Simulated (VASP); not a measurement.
Set up this calculation in VASP 6.6.1, as the native input.

```yaml
Task: single point
Functional: PBE
Dispersion: D3(BJ)
Potentials_or_basis: VASP PAW PBE potentials, release 64 (Hf_pv, O, H, Si)
Cutoff: 520 eV
k_mesh: 1 × 1 × 1
Occupations: gaussian, width 0.03 eV
Spin: no spin polarisation
Dipole_correction: no
Further_INCAR_settings: LREAL = Auto; ALGO = Normal; EDIFF = 1e-06; NBANDS = 350; NELMDL = -8
```

The structure of Hf27SiH4O54 lies in POSCAR:

```
Hf27SiH4O54
1.0
   10.7763073453      0.0000000000      0.0000000000
    5.3881536726      9.3325559200      0.0000000000
    0.0000000000      0.0000000000     22.8323484187
Hf O H Si
27 54 4 1
Direct
    0.1111111100      0.1111111100      0.1416076300
    0.4444444400      0.1111111100      0.1416076300
    0.7777777800      0.1111111100      0.1416076300
    0.1111111100      0.4444444400      0.1416076300
    0.4444444400      0.4444444400      0.1416076300
    0.7777777800      0.4444444400      0.1416076300
    0.1111111100      0.7777777800      0.1416076300
    0.4444444400      0.7777777800      0.1416076300
    0.7777777800      0.7777777800      0.1416076300
    0.8886796130      0.2229265496      0.2669525512
    0.2216892257      0.2229549118      0.2669514173
    0.5553491426      0.2226751469      0.2669636762
    0.8907800522      0.5516061001      0.2680342620
    0.2268672286      0.5569521549      0.2693874256
    0.5495149192      0.5570083171      0.2694159514
    0.8901332956      0.8883650911      0.2681710779
    0.2231400809      0.8870219643      0.2673450980
    0.5547449536      0.8884518771      0.2681631954
   -0.0033497048      0.0007910644      0.3946374297
    0.3359121673      0.0007801642      0.3946030062
    0.6635484535      0.0062400840      0.3920388067
    0.0000688477      0.3332140543      0.3938265680
    0.3309774632      0.3287898184      0.3940705722
    0.6734783791      0.3288481549      0.3940682655
   -0.0035034923      0.6684779645      0.3965250277
    0.3242255548      0.6848186977      0.4049033319
    0.6684739865      0.6686740938      0.3966058909
    0.1099197487      0.1133026714      0.4279455781
    0.4454030825      0.1082473794      0.4286470009
    0.7797098619      0.1081879892      0.4286079637
    0.1097996532      0.4469647557      0.4275815320
    0.4792652780      0.3752181516      0.4508549730
    0.7764002947      0.4470645896      0.4275152019
    0.0926360521      0.7873429627      0.4280055147
    0.4533425170      0.7872502402      0.4280061381
    0.7814481149      0.7702292894      0.4305714986
    0.8888888900      0.2222222200      0.1737214900
    0.2222222200      0.2222222200      0.1737214900
    0.5555555600      0.2222222200      0.1737214900
    0.8888888900      0.5555555600      0.1737214900
    0.2222222200      0.5555555600      0.1737214900
    0.5555555600      0.5555555600      0.1737214900
    0.8888888900      0.8888888900      0.1737214900
    0.2222222200      0.8888888900      0.1737214900
    0.5555555600      0.8888888900      0.1737214900
    0.0021684921     -0.0010394107      0.3016235971
    0.3321166378     -0.0010008225      0.3015924776
    0.6636978506      0.0058875301      0.2977518789
    0.0018867998      0.3295482167      0.3012894567
    0.3288359105      0.3354165363      0.2995902498
    0.6691347786      0.3353577729      0.2995674780
    0.0153419166      0.6608016560      0.3045497437
    0.3309439590      0.6713647276      0.2921135579
    0.6573578171      0.6607324355      0.3045620584
    0.1107561811      0.1117665181      0.2349144802
    0.4423309927      0.1107879739      0.2356210980
    0.7802157279      0.1107715191      0.2356333079
    0.1075236830      0.4449596153      0.2354186139
    0.4464241292      0.4405327134      0.2353399204
    0.7808513335      0.4449285210      0.2354224877
    0.1054014921      0.7810957946      0.2345512109
    0.4468471453      0.7810505107      0.2345682091
    0.7804515429      0.7724719250      0.2392646915
    0.8864457522      0.2234736044      0.3628939676
    0.2233767326      0.2234705176      0.3628961342
    0.5531846921      0.2269330040      0.3605285460
    0.8884886786      0.5564828124      0.3607642257
    0.2546042079      0.5458550975      0.3694643094
    0.5325524300      0.5456918026      0.3693684849
    0.8792625788      0.8907473206      0.3606535832
    0.2238135079      0.8856345697      0.3652186253
    0.5630387434      0.8908882877      0.3606379776
    0.0000000000      0.0000000000      0.1094937700
    0.3333333300      0.0000000000      0.1094937700
    0.6666666700      0.0000000000      0.1094937700
    0.0000000000      0.3333333300      0.1094937700
    0.3333333300      0.3333333300      0.1094937700
    0.6666666700      0.3333333300      0.1094937700
    0.0000000000      0.6666666700      0.1094937700
    0.3333333300      0.6666666700      0.1094937700
    0.6666666700      0.6666666700      0.1094937700
    0.3431998168      0.6466964284      0.4847007001
    0.5490610136      0.4645736376      0.5451180402
    0.3201109046      0.4626081231      0.5450449121
    0.5472601611      0.2412440485      0.5476675544
    0.4712763665      0.3912330152      0.5240003320
```

One way to write it, as run:

INCAR

```
SYSTEM = Hf27SiH4O54
ALGO = Normal
EDIFF = 1E-6
ENCUT = 520
GGA = PE
GGA_COMPAT = .False.
ISIF = 2
ISMEAR = 0
IVDW = 12
LASPH = .True.
LCHARG = .False.
LREAL = Auto
LWAVE = .False.
NBANDS = 350
NELM = 120
NELMDL = -8
PREC = Accurate
SIGMA = 0.03
```

KPOINTS

```
k-points
0
Gamma
  1 1 1
  0 0 0
```

Potentials or basis: VASP PAW PBE potentials, release 64 (Hf_pv, O, H, Si).

Launch:

```console
$ cat potpaw_PBE.64/Hf_pv/POTCAR potpaw_PBE.64/O/POTCAR potpaw_PBE.64/H/POTCAR potpaw_PBE.64/Si/POTCAR > POTCAR
$ mpirun -np 1 vasp_gam > vasp.out
```

Results of the run:

```
Largest force              : 0.802 eV/Å
Band gap on the k mesh     : 3.33 eV
Dispersion energy per atom : -0.171 eV
```

Caveat: the k points lie up to 0.67 Å⁻¹ apart; there is no dipole correction, which matters where the two faces differ; spin-orbit coupling is left out, which moves the levels of the heavy elements.

Wall time 85 min on 1 thread of AMD EPYC 7R13 (shared host), peak memory 1.9 GiB.
